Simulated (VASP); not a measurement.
# CoO (I4/mmm) in VASP: a series of runs

CoO is run at these levels: PBE+U; tasks: single point.

Everything below comes from runs of VASP 6.6.1. Logs are shortened: lines on timing, memory, paths and dates and some standing lists are left out, and cuts for length are marked.

## Step 1: The cell of the first run

Symmetry: I4/mmm, No. 139, tetragonal system. Conventional cell: a = 2.800 Å, b = 2.800 Å, c = 3.912 Å, α = 90.00°, β = 90.00°, γ = 90.00°. Within 2.6 Å of Co (site symmetry 4/mmm) lie 6 O at 1.96 to 1.98 Å. Within 2.6 Å of O (site symmetry 4/mmm) lie 6 Co at 1.96 to 1.98 Å.

## Step 2: Single point, PBE+U

File INCAR:

```
ALGO = Normal ; EDIFF = 1E-6
ENCUT = 520 ; GGA = PE
ISIF = 2 ; ISMEAR = 0
LASPH = T ; LCHARG = F
LDAU = T ; LDAUJ = 0 0
LDAUL = 2 -1 ; LDAUPRINT = 1
LDAUTYPE = 2 ; LDAUU = 3.32 0
LMAXMIX = 4 ; LREAL = F
LWAVE = F ; NBANDS = 14
NELM = 150 ; PREC = Accurate
SIGMA = 0.02
```

File KPOINTS:

```
k-points
0
Gamma
  12 12 12
```

File POSCAR:

```
CoO
1.0
   -1.3999033342      1.3999033342      1.9561975721
    1.3999033342     -1.3999033342      1.9561975721
    1.3999033342      1.3999033342     -1.9561975721
Co O
1 1
Direct
    0.0000000000      0.0000000000      0.0000000000
    0.5000000000      0.5000000000      0.0000000000
```

Potentials or basis: VASP PAW PBE potentials, release 64 (Co, O).

Launch:

```
$ cat potpaw_PBE.64/Co/POTCAR potpaw_PBE.64/O/POTCAR > POTCAR
$ mpirun -np 1 vasp_std > vasp.out
```

OUTCAR:

```text
EDIFF = 1E-6
   ENCUT = 520
   GGA = PE
   ISIF = 2
   ISMEAR = 0
   LASPH = T
   LREAL = F
   NELM = 150
   PREC = Accurate

 ion  position               nearest neighbor table
   1  0.000  0.000  0.000-   2 1.96   2 1.96   2 1.98   2 1.98   2 1.98   2 1.98
   2  0.500  0.500  0.000-   1 1.96   1 1.96   1 1.98   1 1.98   1 1.98   1 1.98

  LATTYP: Found a body centered tetragonal cell.
 ALAT       =     2.7998066684
 C/A-ratio  =     1.3973804650

  Lattice vectors:

 A1 = (  -1.3999033342,   1.3999033342,   1.9561975721)
 A2 = (   1.3999033342,  -1.3999033342,   1.9561975721)
 A3 = (   1.3999033342,   1.3999033342,  -1.9561975721)

Analysis of symmetry for initial positions (statically):
=====================================================================
 Subroutine PRICEL returns:
 Original cell was already a primitive cell.

 Routine SETGRP: Setting up the symmetry group for a
 body centered tetragonal supercell.

 Subroutine GETGRP returns: Found 16 space group operations
 (whereof 16 operations were pure point group operations)
 out of a pool of 16 trial point group operations.

The static configuration has the point symmetry D_4h.

Analysis of symmetry for dynamics (positions and initial velocities):
=====================================================================
 Subroutine PRICEL returns:
 Original cell was already a primitive cell.

 Routine SETGRP: Setting up the symmetry group for a
 body centered tetragonal supercell.

 Subroutine GETGRP returns: Found 16 space group operations
 (whereof 16 operations were pure point group operations)
 out of a pool of 16 trial point group operations.

The dynamic configuration has the point symmetry D_4h.

 Subroutine INISYM returns: Found 16 space group operations
 (whereof 16 operations are pure point group operations),
 and found     1 'primitive' translations

----------------------------------------------------------------------------------------

                                     Primitive cell

  volume of cell :      15.3345

  direct lattice vectors                    reciprocal lattice vectors
    -1.399903334  1.399903334  1.956197572     0.000000000  0.357167518  0.255597904
     1.399903334 -1.399903334  1.956197572     0.357167518  0.000000000  0.255597904
     1.399903334  1.399903334 -1.956197572     0.357167518  0.357167518  0.000000000

  length of vectors
     2.783193783  2.783193783  2.783193783     0.439202601  0.439202601  0.505111149

  position of ions in fractional coordinates (direct lattice)
     0.000000000  0.000000000  0.000000000
     0.500000000  0.500000000  0.000000000

  ion indices of the primitive-cell ions
   primitive index   ion index
                 1           1
                 2           2

----------------------------------------------------------------------------------------

 KPOINTS: k-points

Automatic generation of k-mesh.
 Grid dimensions read from file:
 generate k-points for:   12   12   12

 Generating k-lattice:

  Cartesian coordinates                     Fractional coordinates (reciprocal lattice)
     0.000000000  0.029763960  0.021299825     0.083333333  0.000000000  0.000000000
     0.029763960  0.000000000  0.021299825     0.000000000  0.083333333  0.000000000
     0.029763960  0.029763960  0.000000000     0.000000000  0.000000000  0.083333333

  Length of vectors
     0.036600217  0.036600217  0.042092596

  Shift w.r.t. Gamma in fractional coordinates (k-lattice)
     0.000000000  0.000000000  0.000000000

 Subroutine IBZKPT returns following result:
 ===========================================

 Found    163 irreducible k-points:
[... 40 lines left out ...]
   ISPIN  =      1    spin polarized calculation?
   LNONCOLLINEAR =      F non collinear calculations
   LSORBIT =      F    spin-orbit coupling
   LASPH  =      T    aspherical Exc in radial PAW
   ENCUT  =  520.0 eV  38.22 Ry    6.18 a.u.   5.17  5.17  5.17*2*pi/ulx,y,z
   NELM   =    150;   NELMIN=  2; NELMDL= -5     # of ELM steps
   EDIFF  = 0.1E-05   stopping-criterion for ELM
   LREAL  =      F    real-space projection
   EDIFFG = 0.1E-04   stopping-criterion for IOM
   NSW    =      0    number of steps for IOM
   IBRION =     -1    ionic relax: 0-MD 1-quasi-New 2-CG
   NFREE  =      0    steps in history (QN), initial steepest desc. (CG)
   ISIF   =      2    stress and relaxation
   ISYM   =      2    0-nonsym 1-usesym 2-fastsym
   POTIM  = 0.5000    time-step for ionic-motion
   TEBEG  =    0.0;   TEEND  =   0.0 temperature during run
   PSTRESS=    0.0 pullay stress
   NELECT =      15.0000    total number of electrons
   NUPDOWN=      -1.0000    fix difference up-down
   EMIN   =  10.00;   EMAX   =-10.00  energy-range for DOS
   EFERMI =   0.00;   METHOD = LEGACY
   ISMEAR =     0;   SIGMA  =   0.02  broadening in eV -4-tet -1-fermi 0-gaus
   EFERMI_NEDOS =   21; number of points for ismear=-14 and -15
   IALGO  =     38    algorithm
   IMIX   =      4    mixing-type and parameters
     AMIX     =   0.40;   BMIX     =  1.00
     AMIX_MAG =   1.60;   BMIX_MAG =  1.00
  volume/ion in A,a.u.               =       7.67        51.74
  Fermi-wavevector in a.u.,A,eV,Ry     =   1.625108  3.071009 35.932675  2.640977
  Thomas-Fermi vector in A             =   2.718285
   LORBIT       =      0    0 simple, 1 ext, 2 COOP (PROOUT), +10 PAW based schemes
 LDA+U is selected, type is set to LDAUTYPE =  2
   angular momentum for each species LDAUL =     2   -1
   U (eV)           for each species LDAUU =   3.3  0.0
   J (eV)           for each species LDAUJ =   0.0  0.0
   GGA     = PE    functional components
   LHFCALC =     F    Hartree Fock is set to
   AEXX    =    0.0000 exact exchange contribution
   IVDW    =     0    specifies the selected vdW correction
   LEPSILON=     F    determine dielectric tensor
   LRPA    =     F    only Hartree local field effects (RPA)
 non-spin polarized calculation
 Gauss-broadening in eV      SIGMA  =   0.02
  energy-cutoff  :      520.00
  volume of cell :       15.33
 maximum number of plane-waves:       436
 NGX is ok and might be reduce to    24
   NGX = 11   NGY = 11   NGZ = 11

atom =   1  type =  1  l = 2

 onsite density matrix

spin component  1

  0.4646  0.0000  0.0000  0.0000 -0.0000
  0.0000  0.9663  0.0000  0.0000 -0.0000
  0.0000  0.0000  0.4382  0.0000 -0.0000
  0.0000  0.0000  0.0000  0.9663  0.0000
 -0.0000 -0.0000 -0.0000  0.0000  0.9650

spin component  2

  0.4646  0.0000  0.0000  0.0000 -0.0000
  0.0000  0.9663  0.0000  0.0000 -0.0000
  0.0000  0.0000  0.4382  0.0000 -0.0000
  0.0000  0.0000  0.0000  0.9663  0.0000
 -0.0000 -0.0000 -0.0000  0.0000  0.9650

 occupancies and eigenvectors

  o =  0.4382  v =  0.0000 -0.0000 -1.0000  0.0000  0.0000  0.0000  0.0000  0.0000  0.0000  0.0000      0.0000  0.0000  0.0000  0.0000  0.0000  0.0000  0.0000  0.0000  0.0000  0.0000
  o =  0.4382  v =  0.0000  0.0000  0.0000  0.0000  0.0000  0.0000 -0.0000 -1.0000  0.0000  0.0000      0.0000  0.0000  0.0000  0.0000  0.0000  0.0000  0.0000  0.0000  0.0000  0.0000
  o =  0.4646  v =  1.0000  0.0000  0.0000  0.0000  0.0000  0.0000  0.0000  0.0000  0.0000  0.0000      0.0000  0.0000  0.0000  0.0000  0.0000  0.0000  0.0000  0.0000  0.0000  0.0000
  o =  0.4646  v =  0.0000  0.0000  0.0000  0.0000  0.0000  1.0000  0.0000  0.0000  0.0000  0.0000      0.0000  0.0000  0.0000  0.0000  0.0000  0.0000  0.0000  0.0000  0.0000  0.0000
  o =  0.9650  v =  0.0000  0.0000  0.0000  0.0000  0.0000  0.0000  0.0000  0.0000 -0.0000  1.0000      0.0000  0.0000  0.0000  0.0000  0.0000  0.0000  0.0000  0.0000  0.0000  0.0000
  o =  0.9650  v =  0.0000  0.0000  0.0000 -0.0000  1.0000  0.0000  0.0000  0.0000  0.0000  0.0000      0.0000  0.0000  0.0000  0.0000  0.0000  0.0000  0.0000  0.0000  0.0000  0.0000
  o =  0.9663  v =  0.0000  0.9894 -0.0000  0.1453 -0.0000  0.0000  0.0000  0.0000  0.0000  0.0000      0.0000  0.0000  0.0000  0.0000  0.0000  0.0000  0.0000  0.0000  0.0000  0.0000
  o =  0.9663  v =  0.0000  0.0000  0.0000  0.0000  0.0000  0.0000  0.9894 -0.0000  0.1453 -0.0000      0.0000  0.0000  0.0000  0.0000  0.0000  0.0000  0.0000  0.0000  0.0000  0.0000
  o =  0.9663  v =  0.0000  0.0000  0.0000  0.0000  0.0000  0.0000  0.1453 -0.0000 -0.9894 -0.0000      0.0000  0.0000  0.0000  0.0000  0.0000  0.0000  0.0000  0.0000  0.0000  0.0000
  o =  0.9663  v =  0.0000  0.1453 -0.0000 -0.9894 -0.0000  0.0000  0.0000  0.0000  0.0000  0.0000      0.0000  0.0000  0.0000  0.0000  0.0000  0.0000  0.0000  0.0000  0.0000  0.0000

 number of electron      15.0000004 magnetization

 Free energy of the ion-electron system (eV)
  ---------------------------------------------------
  ext. energy  EPLUGINS =         0.00000000
  ---------------------------------------------------
  free energy    TOTEN  =       -10.44641456 eV

  energy without entropy =      -10.44601635  energy(sigma->0) =      -10.44621546

 E-fermi :  11.5070     XC(G=0): -13.7769

 val. band max:       11.5039880346   @ k =   0.2500   0.1667   0.0833
 cond. band min:      11.5147408506   @ k =  -0.2500  -0.3333   0.0833
 fundamental gap:      0.0107528160
 Fermi energy:        11.5069658079

 k-point     1 :       0.0000    0.0000    0.0000
  band No.  band energies     occupation
      1     -11.2047      2.00000
      2       7.0564      2.00000
      3       7.0956      2.00000
      4       7.0956      2.00000
      5       7.7821      2.00000
      6       7.7822      2.00000
      7       7.9064      2.00000
      8       9.9924      2.00000
      9      10.0463      2.00000
     10      14.1663      0.00000
     11      29.1289      0.00000
     12      30.7512      0.00000
     13      30.7512      0.00000
     14      30.7930      0.00000
[... 377 lines left out ...]
      1      -9.6315      2.00000
      2       2.1283      2.00000
      3       4.2816      2.00000
      4       4.8429      2.00000
      5       8.3119      2.00000
      6       9.3422      2.00000
      7       9.6087      2.00000
      8      12.1695      0.00000
      9      12.8448      0.00000
     10      18.8545      0.00000
     11      23.1483      0.00000
     12      25.5031      0.00000
     13      28.4298      0.00000
     14      33.0155      0.00000

 [... further k-points ...]
[... 5 lines left out ...]
  --------------------------------------------------------------------------------------
  -------------------------------------------------------------------------------------
  Total        2.9076791      2.9076791      3.1900574      0.0000000     -0.0000000      0.0000000
  in kB      303.8003370    303.8003370    333.3038110      0.0000000     -0.0000000      0.0000000
  external PRESSURE =     313.6348283 kB  Pullay stress =       0.0000000 kB

 VOLUME and BASIS-vectors are now :
 -----------------------------------------------------------------------------
  energy-cutoff  :      520.00
  volume of cell :       15.33
      direct lattice vectors                 reciprocal lattice vectors
    -1.399903334  1.399903334  1.956197572     0.000000000  0.357167518  0.255597904
     1.399903334 -1.399903334  1.956197572     0.357167518  0.000000000  0.255597904
     1.399903334  1.399903334 -1.956197572     0.357167518  0.357167518  0.000000000

 POSITION                                       TOTAL-FORCE (eV/Angst)
 -----------------------------------------------------------------------------------
      0.00000      0.00000      0.00000        -0.000000      0.000000     -0.000000
      0.00000      0.00000      1.95620         0.000000     -0.000000      0.000000
 -----------------------------------------------------------------------------------
    total drift:                               -0.000000      0.000000     -0.000000

  FREE ENERGIE OF THE ION-ELECTRON SYSTEM (eV)
  ---------------------------------------------------
  free  energy   TOTEN  =       -10.4464145645 eV

  energy  without entropy=      -10.4460163492  energy(sigma->0) =      -10.44621546
```

Wall time 17 s (1 thread of Intel Xeon 6975P-C (Granite Rapids), shared host); peak memory 0.17 GiB.

What came out:

| Property | Result |
| --- | --- |
| Free energy | -10.4464 eV |
| Pressure | 31.4 GPa |
| Band gap on the k mesh | zero (an odd number of electrons rules out a gap without spin polarisation) |

Eigenvalues of the final occupation matrices:
```csv
site,spin,trace,eigenvalues
site 1 d,1,3.80,0.44 0.46 0.96 0.97 0.97
site 1 d,2,3.80,0.44 0.46 0.96 0.97 0.97
```

Caveat: the cell stands under pressure; an odd number of electrons without spin polarisation forces a metal; a magnetic or distorted state may lie lower; the run has no spin polarisation; U without spin polarisation on a metal has little footing. Spin polarisation is off, so any magnetic state and its effect on volume and gap are missing.

## Step 3: Single point, PBE+U

This run uses another cell than the first one, of 8.24 Å³/atom.

File INCAR:

```
SYSTEM = CoO
PREC = Accurate
ENCUT = 520
EDIFF = 1E-7
ISMEAR = 0
SIGMA = 0.02
LREAL = .False.
LASPH = .True.
NELM = 150
ALGO = Normal
ISIF = 2
LWAVE = .False.
LCHARG = .False.
LMAXMIX = 4
LDAU = .True.
LDAUTYPE = 2
LDAUL = 2 -1
LDAUU = 3.32 0
LDAUJ = 0 0
LDAUPRINT = 1
GGA = PE
NBANDS = 14
```

File KPOINTS:

```
Automatic mesh
0
Gamma
  12 12 12
  0 0 0
```

File POSCAR:

```
CoO
1.0
   -1.4340607057      1.4340607057      2.0039284158
    1.4340607057     -1.4340607057      2.0039284158
    1.4340607057      1.4340607057     -2.0039284158
Co O
1 1
Direct
    0.0000000000      0.0000000000      0.0000000000
    0.5000000000      0.5000000000      0.0000000000
```

Potentials or basis: VASP PAW PBE potentials, release 64 (Co, O).

Launch:

```
$ cat potpaw_PBE.64/Co/POTCAR potpaw_PBE.64/O/POTCAR > POTCAR
$ mpirun -np 1 vasp_std > vasp.out
```

Run time: 18 s. Hardware: 1 thread of Intel Xeon 6975P-C (Granite Rapids), shared host; peak memory 0.17 GiB.

It converged, with:

```
Free energy            : -10.5887 eV
Pressure               : 9.3 GPa
Band gap on the k mesh : zero (an odd number of electrons rules out a gap without spin polarisation)
```

Stress tensor (GPa, compression positive):
```
 8.68  0.00  0.00
 0.00  8.68  0.00
 0.00  0.00 10.46
```

Levels at points of the mesh, in eV from the Fermi level:
```csv
k point,band 4,band 5,band 6,band 7,band 8,band 9,band 10,band 11,band 12,band 13
"(0.00, 0.00, 0.00)",-4.06,-3.46,-3.46,-3.35,-1.29,-1.24,2.15,17.44,18.72,18.72
"(0.50, 0.00, 0.00)",-6.62,-2.19,-2.18,-1.68,1.90,2.03,5.60,10.99,14.72,15.03
"(0.50, 0.50, 0.00)",-5.37,-4.72,-1.95,-1.92,-0.70,0.07,7.54,10.84,12.13,17.87
"(0.50, 0.50, 0.50)",-5.46,-4.67,-1.96,-1.96,-0.70,0.11,7.53,10.99,11.99,17.84
```

Eigenvalues of the final occupation matrices:
```tsv
site	spin	trace	eigenvalues
site 1 d	1	3.76	0.42 0.45 0.96 0.96 0.96
site 1 d	2	3.76	0.42 0.45 0.96 0.96 0.96
```

Caveat: the cell stands under pressure; an odd number of electrons without spin polarisation forces a metal; a magnetic or distorted state may lie lower; the run has no spin polarisation; U without spin polarisation on a metal has little footing. Spin polarisation is off, so any magnetic state and its effect on volume and gap are missing.

## Step 4: Single point, PBE+U

This run uses another cell than the first one, of 8.82 Å³/atom.

File INCAR:

```
SYSTEM = CoO
  PREC = Accurate
  ENCUT = 520
  EDIFF = 1E-6
  ISMEAR = 0
  SIGMA = 0.02
  LREAL = .False.
  LASPH = .True.
  NELM = 150
  ALGO = Normal
  ISIF = 2
  LWAVE = .False.
  LCHARG = .True.
  LMAXMIX = 4
  LDAU = .True.
  LDAUTYPE = 2
  LDAUL = 2 -1
  LDAUU = 3.32 0
  LDAUJ = 0 0
  LDAUPRINT = 1
  GGA = PE
  LELF = .True.
  LVHAR = .True.
  NBANDS = 14
```

File KPOINTS:

```
regular mesh
0
Gamma
  12 12 12
  0 0 0
```

File POSCAR:

```
CoO
1.0
   -1.4666640986      1.4666640986      2.0494877602
    1.4666640986     -1.4666640986      2.0494877602
    1.4666640986      1.4666640986     -2.0494877602
Co O
1 1
Direct
    0.0000000000      0.0000000000      0.0000000000
    0.5000000000      0.5000000000      0.0000000000
```

Launch:

```
$ cat potpaw_PBE.64/Co/POTCAR potpaw_PBE.64/O/POTCAR > POTCAR
$ mpirun -np 1 vasp_std > vasp.out
```

Run time: 18 s. Hardware: 1 thread of Intel Xeon 6975P-C (Granite Rapids), shared host; peak memory 0.17 GiB.

The run converged. Its results:

```yaml
Free_energy: -10.5993 eV
Pressure: -5.5 GPa
Band_gap_on_the_k_mesh: zero (an odd number of electrons rules out a gap without spin polarisation)
```

Stress tensor (GPa, compression positive):
```
-5.90  0.00  0.00
 0.00 -5.90  0.00
 0.00  0.00 -4.84
```

Levels at points of the mesh, in eV from the Fermi level:
```tsv
k point	band 6	band 7	band 8	band 9	band 10	band 11
(0.00, 0.00, 0.00)	-3.26	-3.15	-1.11	-1.07	1.72	17.24
(0.50, 0.00, 0.00)	-2.12	-1.68	1.75	1.87	5.45	10.32
(0.50, 0.50, 0.00)	-1.93	-1.90	-0.59	0.01	7.03	10.37
(0.50, 0.50, 0.50)	-1.94	-1.94	-0.59	0.05	7.02	10.52
```

Eigenvalues of the final occupation matrices:
| site | spin | trace | eigenvalues |
| --- | --- | --- | --- |
| site 1 d | 1 | 3.72 | 0.41 0.43 0.96 0.96 0.96 |
| site 1 d | 2 | 3.72 | 0.41 0.43 0.96 0.96 0.96 |

Caveat: the cell stands under tension; an odd number of electrons without spin polarisation forces a metal; a magnetic or distorted state may lie lower; the run has no spin polarisation; U without spin polarisation on a metal has little footing. Spin polarisation is off, so any magnetic state and its effect on volume and gap are missing.

## Step 5: Single point, PBE+U

This run uses another cell than the first one, of 9.20 Å³/atom.

File INCAR:

```
PREC = Accurate ; ENCUT = 520
EDIFF = 1E-6 ; ISMEAR = 0
SIGMA = 0.02 ; LREAL = False
LASPH = True ; NELM = 150
ALGO = Normal ; ISIF = 2
LWAVE = False ; LCHARG = False
LMAXMIX = 4 ; LDAU = True
LDAUTYPE = 2 ; LDAUL = 2 -1
LDAUU = 3.32 0 ; LDAUJ = 0 0
LDAUPRINT = 1 ; GGA = PE
NBANDS = 14
```

File KPOINTS:

```
Automatic mesh
0
Gamma
  12 12 12
```

File POSCAR:

```
CoO
1.0
   -1.4876192741      1.4876192741      2.0787701130
    1.4876192741     -1.4876192741      2.0787701130
    1.4876192741      1.4876192741     -2.0787701130
Co O
1 1
Direct
    0.0000000000      0.0000000000      0.0000000000
    0.5000000000      0.5000000000      0.0000000000
```

Launch:

```
$ cat potpaw_PBE.64/Co/POTCAR potpaw_PBE.64/O/POTCAR > POTCAR
$ mpirun -np 1 vasp_std > vasp.out
```

Wall time 18 s (1 thread of Intel Xeon 6975P-C (Granite Rapids), shared host); peak memory 0.17 GiB.

It converged, with:

- Free energy: -10.5543 eV
- Pressure: -12.9 GPa
- Band gap on the k mesh: zero (an odd number of electrons rules out a gap without spin polarisation)

Stress tensor (GPa, compression positive):
```
-13.11   0.00   0.00
  0.00 -13.11   0.00
  0.00   0.00 -12.53
```

Levels at points of the mesh, in eV from the Fermi level:
| k point | band 4 | band 5 | band 6 | band 7 | band 8 | band 9 | band 10 | band 11 | band 12 | band 13 |
| --- | --- | --- | --- | --- | --- | --- | --- | --- | --- | --- |
| (0.00, 0.00, 0.00) | -3.57 | -3.14 | -3.14 | -3.04 | -1.02 | -0.97 | 1.47 | 17.11 | 17.94 | 17.94 |
| (0.50, 0.00, 0.00) | -5.78 | -2.10 | -2.09 | -1.67 | 1.65 | 1.77 | 5.35 | 9.91 | 13.97 | 14.26 |
| (0.50, 0.50, 0.00) | -4.74 | -4.15 | -1.92 | -1.89 | -0.53 | -0.02 | 6.72 | 10.09 | 11.68 | 16.52 |
| (0.50, 0.50, 0.50) | -4.82 | -4.10 | -1.93 | -1.93 | -0.53 | 0.01 | 6.72 | 10.24 | 11.55 | 16.48 |

Eigenvalues of the final occupation matrices:
| site | spin | trace | eigenvalues |
| --- | --- | --- | --- |
| site 1 d | 1 | 3.70 | 0.40 0.42 0.96 0.96 0.96 |
| site 1 d | 2 | 3.70 | 0.40 0.42 0.96 0.96 0.96 |

Caveat: the cell stands under tension; an odd number of electrons without spin polarisation forces a metal; a magnetic or distorted state may lie lower; the run has no spin polarisation; U without spin polarisation on a metal has little footing.

(Continued in part 2 of 2.)
